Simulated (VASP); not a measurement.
Set up this calculation in VASP 6.6.1, as the native input.

```yaml
Task: single point
Functional: PBE-based global hybrid with 5 % exact exchange
Potentials_or_basis: VASP PAW PBE potentials, release 64 (K_sv, Br)
Cutoff: 400 eV
k_mesh: 3 × 3 × 3
Occupations: gaussian, width 0.01 eV
Spin: no spin polarisation
Dipole_correction: no
Grid_for_exact_exchange_PRECFOCK: Normal
Share_of_exact_exchange: 0.05
Further_INCAR_settings: ALGO = Normal; EDIFF = 1e-06; NBANDS = 15
```

Crystal: KBr.

```xyz
2
Lattice="0.0000 3.3000 3.3000 3.3000 0.0000 3.3000 3.3000 3.3000 0.0000" Properties=species:S:1:pos:R:3 pbc="T T T"
K     0.0000    0.0000    0.0000
Br    3.3000    3.3000    3.3000
```

These files were run (other wordings do the same):

POSCAR

```
KBr
1.0
    0.0000000000      3.3000000000      3.3000000000
    3.3000000000      0.0000000000      3.3000000000
    3.3000000000      3.3000000000      0.0000000000
K Br
1 1
Direct
    0.0000000000      0.0000000000      0.0000000000
    0.5000000000      0.5000000000      0.5000000000
```

INCAR.step1

```
PREC = Accurate
ENCUT = 400
EDIFF = 1E-5
ISMEAR = 0
SIGMA = 0.01
LREAL = False
LASPH = True
NELM = 120
ALGO = Normal
ISIF = 2
LWAVE = True
LCHARG = False
GGA = PE
NBANDS = 15
GGA_COMPAT = False
```

INCAR.step2

```
PREC = Accurate
ENCUT = 400
EDIFF = 1E-6
ISMEAR = 0
SIGMA = 0.01
LREAL = False
LASPH = True
NELM = 120
ALGO = Normal
ISIF = 2
LWAVE = False
LCHARG = False
GGA = PE
LHFCALC = True
AEXX = 0.05
PRECFOCK = Normal
ISTART = 1
NBANDS = 15
GGA_COMPAT = False
```

KPOINTS

```
regular mesh
0
Gamma
  3 3 3
```

Potentials or basis: VASP PAW PBE potentials, release 64 (K_sv, Br).

Launch:

```sh
$ cat potpaw_PBE.64/K_sv/POTCAR potpaw_PBE.64/Br/POTCAR > POTCAR
$ cp INCAR.step1 INCAR
$ mpirun -np 1 vasp_std > vasp.out
$ cp INCAR.step2 INCAR
$ mpirun -np 1 vasp_std > vasp.out
```

It gave:

| Item | Value |
| --- | --- |
| Pressure | 0.7 GPa |
| Band gap on the k mesh | 4.81 eV |

Caveat: the k points lie up to 0.55 Å⁻¹ apart; the PAW data sets were made with another functional, which shifts forces and pressure a little.

Wall time 45 s on 1 thread of Intel Xeon 8481C, with other jobs on the host, peak memory 0.16 GiB.
